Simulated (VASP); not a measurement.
# ScHO2 (R-3m) in VASP: further runs

Runs on ScHO2. Level: r2SCAN. Tasks: single point, relaxation of cell and atoms.

All numbers are computed with VASP 6.6.1; they aren't measurements. Logs are shortened: lines on timing, memory, paths and dates and some standing lists are left out, and cuts for length are marked.

### Step 1. The cell of the first run

It takes space group R-3m (No. 166, trigonal). The conventional cell has a = 3.211 Å, b = 3.211 Å, c = 13.430 Å, α = 90.00°, β = 90.00°, γ = 120.00°. Sc (site symmetry -3m) has 6 O at 2.12 Å and 6 H at 2.91 Å within 3.0 Å. Within 1.6 Å of H (site symmetry -3m) lie 2 O at 1.21 Å. Within 1.6 Å of O (site symmetry 3m) lie 1 H at 1.21 Å.

### Step 2. Single point, r2SCAN

File POSCAR:

```
ScHO2
1.0
    1.6057459541      0.9270778589      4.4766279296
   -1.6057459541      0.9270778589      4.4766279296
    0.0000000000     -1.8541557177      4.4766279296
Sc H O
1 1 2
Direct
    0.0000000000      0.0000000000      0.0000000000
    0.5000000000      0.5000000000      0.5000000000
    0.5898408978      0.5898408978      0.5898408978
    0.4101591022      0.4101591022      0.4101591022
```

File INCAR.step1:

```
SYSTEM = ScHO2
PREC = Accurate
ENCUT = 520
ISMEAR = -1
SIGMA = 0.05
LREAL = .FALSE.
LASPH = .TRUE.
NELM = 100
NBANDS = 20
GGA = PE
ALGO = Normal
EDIFF = 1E-4
LWAVE = .TRUE.
LCHARG = .FALSE.
```

File INCAR.step2:

```
SYSTEM = ScHO2
PREC = Accurate
ENCUT = 520
EDIFF = 1E-6
ISMEAR = -1
SIGMA = 0.05
LREAL = .FALSE.
LASPH = .TRUE.
NELM = 100
ALGO = Normal
ISIF = 2
LWAVE = .FALSE.
LCHARG = .FALSE.
METAGGA = R2SCAN
LMIXTAU = .TRUE.
NBANDS = 20
ISTART = 1
```

File KPOINTS:

```
Automatic mesh
0
G
  9 9 9
  0 0 0
```

Potentials or basis: VASP PAW PBE potentials, release 64 (Sc_sv, H, O).

Launch:

```
cat potpaw_PBE.64/Sc_sv/POTCAR potpaw_PBE.64/H/POTCAR potpaw_PBE.64/O/POTCAR > POTCAR
cp INCAR.step1 INCAR
mpirun -np 1 vasp_std > vasp.out
cp INCAR.step2 INCAR
mpirun -np 1 vasp_std > vasp.out
```

OUTCAR:

```text
SYSTEM = ScHO2
   PREC = Accurate
   ENCUT = 520
   EDIFF = 1E-6
   ISMEAR = -1
   LREAL = .FALSE.
   LASPH = .TRUE.
   NELM = 100
   ISIF = 2
   METAGGA = R2SCAN
   ISTART = 1

 ion  position               nearest neighbor table
   1  0.000  0.000  0.000-   3 2.12   3 2.12   4 2.12   4 2.12   3 2.12   4 2.12
   2  0.500  0.500  0.500-   3 1.21   4 1.21
   3  0.590  0.590  0.590-   2 1.21   1 2.12   1 2.12   1 2.12
   4  0.410  0.410  0.410-   2 1.21   1 2.12   1 2.12   1 2.12

  LATTYP: Found a trigonal (rhomboedric) cell.
 ALAT       =     4.8454195944
 COS(alpha) =     0.7803552202

  Lattice vectors:

 A1 = (   1.6057459541,   0.9270778589,   4.4766279296)
 A2 = (  -1.6057459541,   0.9270778589,   4.4766279296)
 A3 = (   0.0000000000,  -1.8541557177,   4.4766279296)

Analysis of symmetry for initial positions (statically):
=====================================================================
 Subroutine PRICEL returns:
 Original cell was already a primitive cell.

 Routine SETGRP: Setting up the symmetry group for a
 trigonal (rhombohedral) supercell.

 Subroutine GETGRP returns: Found 12 space group operations
 (whereof 12 operations were pure point group operations)
 out of a pool of 12 trial point group operations.

The static configuration has the point symmetry D_3d.

Analysis of symmetry for dynamics (positions and initial velocities):
=====================================================================
 Subroutine PRICEL returns:
 Original cell was already a primitive cell.

 Routine SETGRP: Setting up the symmetry group for a
 trigonal (rhombohedral) supercell.

 Subroutine GETGRP returns: Found 12 space group operations
 (whereof 12 operations were pure point group operations)
 out of a pool of 12 trial point group operations.

The dynamic configuration has the point symmetry D_3d.

 Subroutine INISYM returns: Found 12 space group operations
 (whereof 12 operations are pure point group operations),
 and found     1 'primitive' translations

----------------------------------------------------------------------------------------

                                     Primitive cell

  volume of cell :      39.9848

  direct lattice vectors                    reciprocal lattice vectors
     1.605745954  0.927077859  4.476627930     0.311381759  0.179776342  0.074460808
    -1.605745954  0.927077859  4.476627930    -0.311381759  0.179776342  0.074460808
     0.000000000 -1.854155718  4.476627930     0.000000000 -0.359552685  0.074460808

  length of vectors
     4.845419594  4.845419594  4.845419594     0.367181897  0.367181897  0.367181897

  position of ions in fractional coordinates (direct lattice)
     0.000000000  0.000000000  0.000000000
     0.500000000  0.500000000  0.500000000
     0.589840898  0.589840898  0.589840898
     0.410159102  0.410159102  0.410159102

  ion indices of the primitive-cell ions
   primitive index   ion index
                 1           1
                 2           2
                 3           3
                 4           4

----------------------------------------------------------------------------------------

 KPOINTS: Automatic mesh

Automatic generation of k-mesh.
 Grid dimensions read from file:
 generate k-points for:    9    9    9

 Generating k-lattice:

  Cartesian coordinates                     Fractional coordinates (reciprocal lattice)
     0.034597973  0.019975149  0.008273423     0.111111111  0.000000000 -0.000000000
    -0.034597973  0.019975149  0.008273423     0.000000000  0.111111111 -0.000000000
     0.000000000 -0.039950298  0.008273423     0.000000000  0.000000000  0.111111111

  Length of vectors
     0.040797989  0.040797989  0.040797989

  Shift w.r.t. Gamma in fractional coordinates (k-lattice)
     0.000000000  0.000000000  0.000000000

 Subroutine IBZKPT returns following result:
 ===========================================

 Found     85 irreducible k-points:

 Following reciprocal coordinates:
            Coordinates               Weight
  0.000000  0.000000  0.000000      1.000000
  0.111111  0.000000  0.000000      6.000000
  0.222222  0.000000 -0.000000      6.000000
  0.333333  0.000000 -0.000000      6.000000
  0.444444  0.000000 -0.000000      6.000000
  0.111111  0.111111  0.000000      6.000000
[... 16 lines left out ...]
 -0.333333  0.333333  0.000000      6.000000
  0.444444  0.444444 -0.000000      6.000000
 [... further k-points ...]
   k-points           NKPTS =     85   k-points in BZ     NKDIM =     85   number of bands    NBANDS=     20
   number of dos      NEDOS =    301   number of ions     NIONS =      4
   total plane-waves  NPLWV =  46656
   dimension x,y,z NGX =    36 NGY =   36 NGZ =   36
   dimension x,y,z NGXF=    72 NGYF=   72 NGZF=   72
   ions per type =               1   1   2
   NGX,Y,Z   is equivalent  to a cutoff of  12.35, 12.35, 12.35 a.u.
   NGXF,Y,Z  is equivalent  to a cutoff of  24.70, 24.70, 24.70 a.u.
 SYSTEM =  ScHO2
   PREC   = accura    normal or accurate (medium, high low for compatibility)
   ISTART =      1    job   : 0-new  1-cont  2-samecut
   ICHARG =      0    charge: 1-file 2-atom 10-const
   ISPIN  =      1    spin polarized calculation?
   LNONCOLLINEAR =      F non collinear calculations
   LSORBIT =      F    spin-orbit coupling
   LASPH  =      T    aspherical Exc in radial PAW
   ENCUT  =  520.0 eV  38.22 Ry    6.18 a.u.   9.01  9.01  9.01*2*pi/ulx,y,z
   NELM   =    100;   NELMIN=  2; NELMDL=  0     # of ELM steps
   EDIFF  = 0.1E-05   stopping-criterion for ELM
   LREAL  =      F    real-space projection
   EDIFFG = 0.1E-04   stopping-criterion for IOM
   NSW    =      0    number of steps for IOM
   IBRION =     -1    ionic relax: 0-MD 1-quasi-New 2-CG
   NFREE  =      0    steps in history (QN), initial steepest desc. (CG)
   ISIF   =      2    stress and relaxation
   ISYM   =      2    0-nonsym 1-usesym 2-fastsym
   POTIM  = 0.5000    time-step for ionic-motion
   TEBEG  =    0.0;   TEEND  =   0.0 temperature during run
   PSTRESS=    0.0 pullay stress
   NELECT =      24.0000    total number of electrons
   NUPDOWN=      -1.0000    fix difference up-down
   EMIN   =  10.00;   EMAX   =-10.00  energy-range for DOS
   EFERMI =   0.00;   METHOD = LEGACY
   ISMEAR =    -1;   SIGMA  =   0.05  broadening in eV -4-tet -1-fermi 0-gaus
   EFERMI_NEDOS =   21; number of points for ismear=-14 and -15
   IALGO  =     38    algorithm
   IMIX   =      4    mixing-type and parameters
     AMIX     =   0.40;   BMIX     =  1.00
     AMIX_MAG =   1.60;   BMIX_MAG =  1.00
  volume/ion in A,a.u.               =      10.00        67.46
  Fermi-wavevector in a.u.,A,eV,Ry     =   1.380957  2.609630 25.946884  1.907042
  Thomas-Fermi vector in A             =   2.505786
   LORBIT       =      0    0 simple, 1 ext, 2 COOP (PROOUT), +10 PAW based schemes
   METAGGA = R2SCAN    functional components
   LHFCALC =     F    Hartree Fock is set to
   AEXX    =    0.0000 exact exchange contribution
   IVDW    =     0    specifies the selected vdW correction
   LEPSILON=     F    determine dielectric tensor
   LRPA    =     F    only Hartree local field effects (RPA)
 non-spin polarized calculation
  energy-cutoff  :      520.00
  volume of cell :       39.98
 maximum number of plane-waves:      1090
   NGX = 19   NGY = 19   NGZ = 19

 number of electron      24.0000003 magnetization

 Free energy of the ion-electron system (eV)
  ---------------------------------------------------
  ext. energy  EPLUGINS =         0.00000000
  ---------------------------------------------------
  free energy    TOTEN  =       -37.79544695 eV

  energy without entropy =      -37.79544695  energy(sigma->0) =      -37.79544695

 E-fermi :   2.3399     XC(G=0): -10.9392

 val. band max:        1.2529544321   @ k =  -0.1111   0.1111   0.0000
 cond. band min:       5.8176108891   @ k =   0.4444   0.4444  -0.0000
 fundamental gap:      4.5646564570
 Fermi energy:         2.3398617313

 k-point     1 :       0.0000    0.0000    0.0000
  band No.  band energies     occupation
      1     -47.8778      2.00000
      2     -25.7043      2.00000
      3     -25.3321      2.00000
      4     -25.3321      2.00000
      5     -17.5492      2.00000
      6     -15.1876      2.00000
[... 12 lines left out ...]
     19      13.0279      0.00000
     20      17.5333      0.00000

 k-point     2 :       0.1111    0.0000    0.0000
  band No.  band energies     occupation
      1     -47.8705      2.00000
      2     -25.6844      2.00000
      3     -25.4135      2.00000
      4     -25.3446      2.00000
      5     -17.4308      2.00000
      6     -15.2621      2.00000
[... 12 lines left out ...]
     19      13.6321      0.00000
     20      17.5130      0.00000

 k-point     3 :       0.2222    0.0000   -0.0000
  band No.  band energies     occupation
      1     -47.8520      2.00000
      2     -25.6501      2.00000
      3     -25.5944      2.00000
      4     -25.3761      2.00000
      5     -17.1334      2.00000
      6     -15.4514      2.00000
[... 12 lines left out ...]
     19      14.8566      0.00000
     20      16.7601      0.00000

 k-point     4 :       0.3333    0.0000   -0.0000
  band No.  band energies     occupation
      1     -47.8309      2.00000
      2     -25.8322      2.00000
      3     -25.5646      2.00000
      4     -25.4116      2.00000
      5     -16.7927      2.00000
      6     -15.6736      2.00000
[... 429 lines left out ...]
 k-point    23 :      -0.3333    0.3333    0.0000
  band No.  band energies     occupation
      1     -47.8072      2.00000
      2     -25.7605      2.00000
      3     -25.7529      2.00000
      4     -25.5041      2.00000
      5     -16.7682      2.00000
      6     -15.4901      2.00000
[... 12 lines left out ...]
     19      13.9053      0.00000
     20      15.3729      0.00000

 k-point    24 :       0.4444    0.4444   -0.0000
  band No.  band energies     occupation
      1     -47.8169      2.00000
      2     -25.9512      2.00000
      3     -25.5269      2.00000
      4     -25.4351      2.00000
      5     -17.0858      2.00000
      6     -15.2219      2.00000
[... 12 lines left out ...]
     19      13.9167      0.00000
     20      15.0211      0.00000

 [... further k-points ...]

------------------------ aborting loop because EDIFF is reached ----------------------------------------

  FORCE on cell =-STRESS in cart. coord.  units (eV):
  Direction    XX          YY          ZZ          XY          YZ          ZX
  --------------------------------------------------------------------------------------
  -------------------------------------------------------------------------------------
  Total        0.3679987      0.3679987      0.3166237      0.0000000      0.0000000      0.0000000
  in kB       14.7455717     14.7455717     12.6869929      0.0000000      0.0000000      0.0000000
  external PRESSURE =      14.0593787 kB  Pullay stress =       0.0000000 kB

 VOLUME and BASIS-vectors are now :
 -----------------------------------------------------------------------------
  energy-cutoff  :      520.00
  volume of cell :       39.98
      direct lattice vectors                 reciprocal lattice vectors
     1.605745954  0.927077859  4.476627930     0.311381759  0.179776342  0.074460808
    -1.605745954  0.927077859  4.476627930    -0.311381759  0.179776342  0.074460808
     0.000000000 -1.854155718  4.476627930     0.000000000 -0.359552685  0.074460808

 POSITION                                       TOTAL-FORCE (eV/Angst)
 -----------------------------------------------------------------------------------
      0.00000      0.00000      0.00000         0.000000      0.000000      0.000000
      0.00000      0.00000      6.71494        -0.000000      0.000000      0.000000
      0.00000      0.00000      7.92149        -0.000000     -0.000000     -0.079696
      0.00000      0.00000      5.50839        -0.000000      0.000000      0.079696
 -----------------------------------------------------------------------------------
    total drift:                                0.000000      0.000000     -0.000000

  FREE ENERGIE OF THE ION-ELECTRON SYSTEM (eV)
  ---------------------------------------------------
  free  energy   TOTEN  =       -37.7954469507 eV

  energy  without entropy=      -37.7954469507  energy(sigma->0) =      -37.79544695
```

It took 3.8 min on 1 thread of Intel Xeon 6975P-C (Granite Rapids), shared host; peak memory 0.26 GiB.

Results:

* Free energy: -37.7954 eV
* Pressure: 1.4 GPa
* Largest force: 0.080 eV/Å
* Band gap on the k mesh: 4.56 eV (least direct gap 4.99 eV)

Forces on the atoms (eV/Å):
```
Sc   0.000  0.000  0.000
H    0.000  0.000  0.000
O    0.000  0.000 -0.080
O    0.000  0.000  0.080
```

Levels at points of the mesh, in eV from the valence-band top:
| k point | band 9 | band 10 | band 11 | band 12 | band 13 | band 14 | band 15 | band 16 |
| --- | --- | --- | --- | --- | --- | --- | --- | --- |
| (0.00, 0.00, 0.00) | -2.43 | -0.69 | -0.69 | -0.15 | 5.19 | 5.39 | 5.39 | 6.83 |

Caveat: the PAW data sets were made with another functional, which shifts forces and pressure a little. A k mesh can miss the band edges.

### Step 3. Relaxation of cell and atoms, r2SCAN

This run uses another cell than the first one, of 10.25 Å³/atom.

File POSCAR:

```
ScHO2
1.0
    1.6165890400      0.9333381200      4.5309241600
   -1.6165890400      0.9333381200      4.5309241600
    0.0000000000     -1.8666762400      4.5309241600
Sc H O
1 1 2
Direct
    0.0000000000      0.0000000000      0.0000000000
    0.5000000000      0.5000000000      0.5000000000
    0.5897010000      0.5897010000      0.5897010000
    0.4102990000      0.4102990000      0.4102990000
```

File INCAR.step1:

```
SYSTEM = ScHO2
PREC = Accurate
ENCUT = 600
ISMEAR = -1
SIGMA = 0.05
LREAL = .False.
LASPH = .True.
NELM = 100
GGA = PE
ALGO = Normal
EDIFF = 1E-4
LWAVE = .True.
LCHARG = .False.
```

File INCAR.step2:

```
SYSTEM = ScHO2
PREC = Accurate
ENCUT = 600
EDIFF = 1E-6
ISMEAR = -1
SIGMA = 0.05
LREAL = .False.
LASPH = .True.
NELM = 100
ALGO = Normal
ISIF = 3
LWAVE = .False.
LCHARG = .False.
METAGGA = R2SCAN
LMIXTAU = .True.
IBRION = 2
NSW = 80
EDIFFG = -0.03
ISTART = 1
```

File KPOINTS:

```
regular mesh
0
Gamma
  9 9 9
  0 0 0
```

Potentials or basis: VASP PAW PBE potentials, release 64 (Sc_sv, H, O).

Launch:

```
cat potpaw_PBE.64/Sc_sv/POTCAR potpaw_PBE.64/H/POTCAR potpaw_PBE.64/O/POTCAR > POTCAR
cp INCAR.step1 INCAR
mpirun -np 1 vasp_std > vasp.out
cp INCAR.step2 INCAR
mpirun -np 1 vasp_std > vasp.out
```

Wall time 8.5 min (1 thread of Intel Xeon 6975P-C (Granite Rapids), shared host); peak memory 0.32 GiB.

Results (log left out):

| Quantity | Value |
| --- | --- |
| Free energy | -37.8080 eV |
| Relaxed volume | 10.06 Å³/atom |
| Relaxed cell | a = 4.857 Å, b = 4.857 Å, c = 4.857 Å, α = 38.69°, β = 38.69°, γ = 38.69° |
| Space group after relaxing (to 0.1 Å) | R-3m (No. 166) |
| Energy gained by relaxing | 2.3 meV/atom |
| Ionic steps | 3 |
| Pressure after relaxing | 0.0 GPa |
| Largest force after relaxing | 0.027 eV/Å |
| Band gap on the k mesh | 4.53 eV (least direct gap 4.96 eV) |

Forces on the atoms (eV/Å):
```
Sc   0.000  0.000  0.000
H    0.000  0.000  0.000
O    0.000  0.000  0.027
O    0.000  0.000 -0.027
```

Stress tensor (GPa, compression positive):
```
 0.03  0.00  0.00
 0.00  0.03  0.00
 0.00  0.00 -0.08
```

The path:
| step | energy change (eV) | largest force (eV/Å) | pressure (GPa) | volume (Å³) |
| --- | --- | --- | --- | --- |
| 1 | 0.0000 | 0.0361 | -3.24 | 41.02 |
| 2 | -0.0059 | 0.0688 | 1.95 | 39.80 |
| 3 | -0.0090 | 0.0269 | 0.00 | 40.24 |

Final structure:
```
CELL_PARAMETERS angstrom
1.60896 0.92893 4.48758
-1.60896 0.92893 4.48758
0.00000 -1.85787 4.48758
ATOMIC_POSITIONS crystal
Sc 0.00000 0.00000 0.00000
H 0.50000 0.50000 0.50000
O 0.58962 0.58962 0.58962
O 0.41038 0.41038 0.41038
```

Levels at points of the mesh, in eV from the valence-band top:
| k point | band 10 | band 11 | band 12 | band 13 | band 14 | band 15 |
| --- | --- | --- | --- | --- | --- | --- |
| (0.00, 0.00, 0.00) | -0.69 | -0.69 | -0.15 | 5.15 | 5.36 | 5.36 |

Caveat: the PAW data sets were made with another functional, which shifts forces and pressure a little. A k mesh can miss the band edges.
